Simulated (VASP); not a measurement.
Set up this calculation in VASP 6.6.1, as the native input.

- Task: single point
- Functional: PBE0
- Potentials or basis: VASP PAW PBE potentials, release 64 (Sr_sv, Ti_sv, O)
- Cutoff: 520 eV
- k mesh: 1 × 1 × 1
- Occupations: fermi-dirac, width 0.01 eV
- Spin: no spin polarisation
- Dipole correction: no
- Grid for exact exchange (PRECFOCK): Fast
- Further INCAR settings: LREAL = Auto; ALGO = Normal; EDIFF = 1e-06; NBANDS = 182
- Share of exact exchange: 0.25

System: Sr8Ti8O23 (a cell with a defect).

```xyz
39
Lattice="7.8731 0.0000 0.0000 0.0000 7.8731 0.0000 0.0000 0.0000 7.8731" Properties=species:S:1:pos:R:3 pbc="T T T"
Sr    0.1150   -0.0376    0.0701
Sr    0.1589   -0.0713    4.0066
Sr    0.0496    3.8511    0.0794
Sr    0.0560    3.7986    4.0047
Sr    3.9678   -0.1034    0.1099
Sr    4.0024   -0.1345    3.9729
Sr    4.0490    3.9062    0.0779
Sr    4.0486    3.8505    3.9498
Ti    2.0891    1.9222    2.0648
Ti    2.1138    1.8756    6.0030
Ti    2.0370    5.7709    2.0672
Ti    2.0696    5.7448    6.0053
Ti    6.0066    1.8198    2.0746
Ti    5.9992    1.8254    6.0224
Ti    6.0655    5.7958    2.0830
Ti    6.0360    5.8082    6.0158
O     2.0282    0.0706    2.1300
O     1.7724    1.9633   -0.0443
O    -0.0344    2.0842    2.0024
O     2.1012    0.0674    5.7134
O     2.0157    2.2447    3.8902
O    -0.0769    1.8058    5.6961
O     2.0491    6.0571   -0.0398
O     0.0019    5.9111    1.6794
O     1.6324    3.9919    5.9772
O     1.6971    5.7865    3.8658
O    -0.0597    6.2260    5.9945
O     5.8563    0.0360    1.7226
O     5.9744    2.1950   -0.0613
O     3.9092    2.1192    1.7616
O     5.5657    0.0567    5.9941
O     5.6975    1.8803    3.8678
O     3.8776    2.2789    5.9561
O     5.8731    4.0032    2.0461
O     5.6844    5.8460   -0.0656
O     3.8740    5.8729    2.0256
O     6.0287    4.0098    5.6803
O     6.0159    6.1726    3.8647
O     3.8568    5.7621    5.6494
```

The input as run:

POSCAR

```
Sr8Ti8O23
1.0
    7.8730892700      0.0000000000      0.0000000000
    0.0000000000      7.8730892700      0.0000000000
    0.0000000000      0.0000000000      7.8730892700
Sr Ti O
8 8 23
Direct
    0.0146084200     -0.0047725500      0.0089085100
    0.0201783400     -0.0090572400      0.5088995300
    0.0063049100      0.4891495500      0.0100892300
    0.0071122000      0.4824790100      0.5086539100
    0.5039661600     -0.0131386400      0.0139596300
    0.5083660600     -0.0170846400      0.5046152200
    0.5142893100      0.4961413600      0.0099002500
    0.5142324300      0.4890666300      0.5016830600
    0.2653501800      0.2441468500      0.2622561600
    0.2684823500      0.2382269400      0.7624757900
    0.2587354000      0.7329886200      0.2625682000
    0.2628730900      0.7296758000      0.7627601100
    0.7629249600      0.2311454800      0.2635032600
    0.7619942300      0.2318500100      0.7649287500
    0.7704061300      0.7361508900      0.2645741500
    0.7666590200      0.7377243800      0.7640957500
    0.2576136500      0.0089706100      0.2705422900
    0.2251213000      0.2493635000     -0.0056210500
   -0.0043728000      0.2647297500      0.2543313800
    0.2668825800      0.0085629000      0.7256851200
    0.2560235500      0.2851136100      0.4941191900
   -0.0097684300      0.2293662900      0.7234895100
    0.2602679000      0.7693398400     -0.0050503100
    0.0002476000      0.7508030800      0.2133067800
    0.2073431100      0.5070265800      0.7591957800
    0.2155609300      0.7349668600      0.4910146400
   -0.0075785500      0.7907926500      0.7613967000
    0.7438411100      0.0045692900      0.2187900100
    0.7588424800      0.2787945200     -0.0077880000
    0.4965282400      0.2691674200      0.2237545200
    0.7069319200      0.0072038000      0.7613436900
    0.7236652500      0.2388314300      0.4912624000
    0.4925115100      0.2894481700      0.7565149900
    0.7459694500      0.5084724900      0.2598816900
    0.7219995500      0.7425351600     -0.0083329500
    0.4920503100      0.7459500900      0.2572847100
    0.7657300600      0.5093090200      0.7214862800
    0.7641123900      0.7840119700      0.4908789200
    0.4898668700      0.7318778600      0.7175581100
```

INCAR.step1

```
SYSTEM = Sr8Ti8O23
  PREC = Accurate
  ENCUT = 520
  EDIFF = 1E-5
  ISMEAR = -1
  SIGMA = 0.01
  LREAL = Auto
  LASPH = .TRUE.
  NELM = 120
  ALGO = Normal
  ISIF = 2
  LWAVE = .TRUE.
  GGA = PE
  NBANDS = 182
  GGA_COMPAT = .FALSE.
```

INCAR.step2

```
SYSTEM = Sr8Ti8O23
  PREC = Accurate
  ENCUT = 520
  EDIFF = 1E-6
  ISMEAR = -1
  SIGMA = 0.01
  LREAL = Auto
  LASPH = .TRUE.
  NELM = 120
  ALGO = Normal
  ISIF = 2
  LWAVE = .FALSE.
  LCHARG = .TRUE.
  GGA = PE
  LHFCALC = .TRUE.
  AEXX = 0.25
  PRECFOCK = Fast
  LELF = .TRUE.
  LVHAR = .TRUE.
  ISTART = 1
  NBANDS = 182
  GGA_COMPAT = .FALSE.
```

KPOINTS

```
Automatic mesh
0
G
  1 1 1
  0 0 0
```

Potentials or basis: VASP PAW PBE potentials, release 64 (Sr_sv, Ti_sv, O).

The run is started by

```bash
$ cat potpaw_PBE.64/Sr_sv/POTCAR potpaw_PBE.64/Ti_sv/POTCAR potpaw_PBE.64/O/POTCAR > POTCAR
$ cp INCAR.step1 INCAR
$ mpirun -np 1 vasp_gam > vasp.out
$ cp INCAR.step2 INCAR
$ mpirun -np 1 vasp_gam > vasp.out
```

Results of the run:

| Quantity | Value |
| --- | --- |
| Pressure | -0.8 GPa |
| Largest force | 0.282 eV/Å |
| Band gap on the k mesh | 2.57 eV |

Caveat: the k points lie up to 0.80 Å⁻¹ apart; the PAW data sets were made with another functional, which shifts forces and pressure a little.

It took 32 min on 1 thread of Intel Xeon 8259CL, on a shared host, peak memory 0.57 GiB.
